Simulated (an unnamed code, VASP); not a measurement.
**Two plane-wave programs on ZrTeSe**

The input POSCAR:

```
ZrTeSe
1.0
    3.8274347994      0.0000000000      0.0000000000
   -1.9137173997      3.3146557676      0.0000000000
    0.0000000000      0.0000000000     31.6293141208
Zr Se Te
1 1 1
Direct
    0.3333333333      0.6666666667      0.2886784345
    0.6666666667      0.3333333333      0.3378524831
    0.6666666667      0.3333333333      0.2271075742
```

The input INCAR.step1:

```
SYSTEM = ZrTeSe
PREC = Accurate ; ENCUT = 520
ISMEAR = 0 ; SIGMA = 0.01
LREAL = .False. ; LASPH = .True.
NELM = 80 ; LDIPOL = .True.
IDIPOL = 3 ; DIPOL = 0.5 0.5 0.285
NBANDS = 19 ; GGA = PE
ALGO = Normal ; EDIFF = 1E-4
LWAVE = .True. ; LCHARG = .False.
```

INCAR.step2

```
SYSTEM = ZrTeSe
PREC = Accurate ; ENCUT = 520
EDIFF = 1E-6 ; ISMEAR = 0
SIGMA = 0.01 ; LREAL = .False.
LASPH = .True. ; NELM = 80
ALGO = Normal ; ISIF = 2
LWAVE = .False. ; LCHARG = .True.
LDIPOL = .True. ; IDIPOL = 3
DIPOL = 0.5 0.5 0.285 ; METAGGA = R2SCAN
LMIXTAU = .True. ; LELF = .True.
LVHAR = .True. ; LVACPOTAV = .True.
NBANDS = 19 ; ISTART = 1
```

KPOINTS

```
regular mesh
0
Gamma
  6 6 1
  0 0 0
```

Input for the unnamed code:

```yaml
crystal:
  lattice:
    - [3.8274347994, 0.0, 0.0]
    - [-1.9137173997, 3.3146557676, 0.0]
    - [0.0, 0.0, 31.6293141208]
  atoms:
    - { symbol: Zr, position: [0.3333333333, 0.6666666667, 0.2886784345] }
    - { symbol: Se, position: [0.6666666667, 0.3333333333, 0.3378524831] }
    - { symbol: Te, position: [0.6666666667, 0.3333333333, 0.2271075742] }
  periodic: [true, true, false]
kpoints:
  mp_grid: { grid: [6, 6, 1] }
hamiltonian:
  xc: r2scan
scf:
  occupations: { method: fixed }
output:
  optics:
    e_range: [0, 12]
    de: 0.05
    sigma: 0.1
    bands: { spectra_wanted_up_to: 12 }
  write_density: true
  write_potential: true
  elf: true
  volumetric_format: npy
```

Alike in both runs: task single point; functional r2SCAN; k mesh 6 × 6 × 1; no spin polarisation.

|  | VASP | unnamed code |
| --- | --- | --- |
| version | VASP 6.6.1 | unnamed code |
| potentials or method | VASP PAW PBE potentials, release 64 (Zr_sv, Se, Te) | plane waves, PAW |
| plane-wave cutoff (eV) | 520 | 500 |
| occupations | gaussian, width 0.01 eV | fixed |
| valence electrons in the cell | 24 | 44 |

|  | VASP | unnamed code | unnamed code less VASP |
| --- | --- | --- | --- |
| gap on the k mesh at the Fermi level (eV) | 0.78 | 0.78 | -0.002 |

VASP's potentials were made for PBE, not for r2SCAN. VASP's potentials hold 24 valence electrons a cell and the unnamed code's 44, so a difference there can come from the potentials and not from the codes. The unnamed code's warnings: xc potential rough in thin density.

Neither program's run includes spin-orbit coupling.

Cost of the runs:

|  | unnamed code | VASP |
| --- | --- | --- |
| wall time | 59 s | not given |
| run on | 2 threads | 1 core |
| processor | AMD EPYC 7R13 (Zen 3) | Intel Xeon 6975P-C (Granite Rapids) |
| launch command | `dft run input.yaml --threads 2 --pin off --max-ram 20275MiB --backend cpu --events-out ev --progress --plain --runs-dir out` | `mpirun -np 1 vasp_std > vasp.out` |

Each run was timed once on a host shared with other jobs, which can slow it. A time includes anything else that the run computed. The unnamed code was a development build.
